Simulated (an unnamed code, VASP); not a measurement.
**One calculation of MgO, two programs**

```xyz
2
Lattice="0.0000 2.1980 2.1980 2.1980 0.0000 2.1980 2.1980 2.1980 0.0000" Properties=species:S:1:pos:R:3 pbc="T T T"
Mg    0.0000    0.0000    0.0000
O     2.1980    2.1980    2.1980
```

Alike in both runs: task single point; functional PBE; k mesh 7 × 7 × 7; occupations fermi-dirac, width 0.1 eV; no spin polarisation.

|  | VASP | unnamed code |
| --- | --- | --- |
| version | VASP 6.6.1 | unnamed code |
| potentials or method | VASP PAW PBE potentials, release 64 (Mg_sv, O) | PAW, plane waves, scalar-relativistic |
| plane-wave cutoff (eV) | 840 | 420 |
| valence electrons in the cell | 16 | 16 |

|  | VASP | unnamed code | unnamed code less VASP |
| --- | --- | --- | --- |
| pressure (GPa) | -12.1 | -12.0 | +0.11 |

Run times:

- unnamed code: 0.46 s of wall time on 2 threads of an Intel Xeon 6975P-C (Granite Rapids), started by `dft run input.yaml --threads 2 --pin off --max-ram 5120MiB --backend cpu --events-out ev --progress --plain --runs-dir out`.

Each time is that of a single run on a host shared with other jobs, which can slow it. A run may also have computed things that aren't shown. The unnamed code was a development build. These times show the scale of the cost.
